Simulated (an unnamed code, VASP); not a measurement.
**HfO2: VASP beside the unnamed code**

Contents of POSCAR:

```
HfO2
1.0
    0.1584675538      2.5864825803      2.5864825803
    2.5864825803      0.1584675538      2.5864825803
    2.5864825803      2.5864825803      0.1584675538
Hf O
1 2
Direct
    0.0000000000      0.0000000000      0.0000000000
    0.2464734521      0.2464734521      0.2464734521
    0.7535265479      0.7535265479      0.7535265479
```

File INCAR.step1:

```
SYSTEM = HfO2
PREC     = Accurate       ! precision mode
ENCUT    = 520            ! plane-wave cutoff, eV
ISMEAR   = 0              ! smearing method
SIGMA    = 0.01           ! smearing width, eV
LREAL    = .False.        ! projectors in reciprocal space
LASPH    = .True.         ! aspherical terms in the spheres
NELM     = 150            ! most SCF steps
LNONCOLLINEAR= .True.         ! non-collinear magnetism
MAGMOM   = 0 0 0 0 0 0 0 0 0 ! initial moments
LSORBIT  = .True.         ! spin-orbit coupling
GGA_COMPAT= .False.      
LMAXMIX  = 4              ! l up to which the mixer works
NBANDS   = 35             ! bands
GGA      = PE             ! functional
ALGO     = Normal         ! electronic algorithm
EDIFF    = 1E-4           ! SCF threshold, eV
LWAVE    = .True.         ! write WAVECAR
LCHARG   = .False.        ! write CHGCAR
```

INCAR.step2

```
SYSTEM = HfO2
PREC     = Accurate       ! precision mode
ENCUT    = 520            ! plane-wave cutoff, eV
EDIFF    = 1E-7           ! SCF threshold, eV
ISMEAR   = 0              ! smearing method
SIGMA    = 0.01           ! smearing width, eV
LREAL    = .False.        ! projectors in reciprocal space
LASPH    = .True.         ! aspherical terms in the spheres
NELM     = 150            ! most SCF steps
ALGO     = Normal         ! electronic algorithm
ISIF     = 2              ! what is computed and relaxed
LWAVE    = .False.        ! write WAVECAR
LCHARG   = .False.        ! write CHGCAR
LNONCOLLINEAR= .True.         ! non-collinear magnetism
MAGMOM   = 0 0 0 0 0 0 0 0 0 ! initial moments
LORBIT   = 11             ! projections on sites
LSORBIT  = .True.         ! spin-orbit coupling
GGA_COMPAT= .False.      
LORBMOM  = .True.       
LMAXMIX  = 4              ! l up to which the mixer works
METAGGA  = R2SCAN         ! meta-GGA
LMIXTAU  = .True.       
NBANDS   = 35             ! bands
ISTART   = 1
```

Contents of KPOINTS:

```
Automatic mesh
0
Gamma
  8 8 8
  0 0 0
```

Input for the unnamed code:

```yaml
crystal:
  lattice:
    - [0.1584675538, 2.5864825803, 2.5864825803]
    - [2.5864825803, 0.1584675538, 2.5864825803]
    - [2.5864825803, 2.5864825803, 0.1584675538]
  atoms:
    - { symbol: Hf, position: [0.0, 0.0, 0.0] }
    - { symbol: O, position: [0.2464734521, 0.2464734521, 0.2464734521] }
    - { symbol: O, position: [0.7535265479, 0.7535265479, 0.7535265479] }
kpoints:
  mp_grid: { grid: [8, 8, 8] }
  band_path:
    path:
      - [0.0, 0.0, 0.0]
      - [0.5, 0.0, 0.5]
      - [0.625, 0.25, 0.625]
      - [0.375, 0.375, 0.75]
      - [0.5, 0.5, 0.5]
      - [0.5, 0.25, 0.75]
      - [-0.001302, 0.498698, 0.498698]
    npoints: 1
hamiltonian:
  xc: r2scan
scf:
  occupations: { method: fixed }
  n_extra_bands: 8
magnetization:
  noncollinear: true
  spin_orbit: true
output:
  forces: true
  stress: true
  eigenvalues: true
```

Change from the starting cell: epitaxial_111 strain -4.0%.

Alike in both runs: task single point; functional r2SCAN; k mesh 8 × 8 × 8; non-collinear spin, spin-orbit coupling.

```csv
,VASP,unnamed code
version,VASP 6.6.1,unnamed code
potentials or method,"VASP PAW PBE potentials, release 64 (Hf_pv, O)","plane waves, PAW"
plane-wave cutoff (eV),520,500
occupations,"gaussian, width 0.01 eV",fixed
valence electrons in the cell,22,38
```

VASP gave:

* pressure (GPa): 5.5
* traceless stress, the component that is largest in VASP (GPa): -4.55
* rms of the force components (eV/Å): 0.032

Q: Which values does the unnamed code return?

A: Pressure (GPa): 9.2; traceless stress, the component that is largest in VASP (GPa): -4.71; rms of the force components (eV/Å): 0.004.

VASP's potentials were made for PBE, not for r2SCAN. Atom by atom the forces differ by 0.028 eV/Å (rms over components). VASP's potentials hold 22 valence electrons a cell and the unnamed code's 38, so a difference there can come from the potentials and not from the codes.

Run times:

|  | VASP | unnamed code |
| --- | --- | --- |
| wall time | not given | 8.9 s |
| run on | 1 core | 2 threads |
| processor | Intel Xeon 6975P-C (Granite Rapids) | AMD EPYC 7R13 (Zen 3) |
| GPUs | none | 1 NVIDIA H100 GPU |
| launch command | `mpirun -np 1 vasp_ncl > vasp.out` | not recorded |

Each time is that of a single run on a host shared with other jobs, which can slow it. A run may also have computed things that aren't shown. The unnamed code was a development build. These times show the scale of the cost.
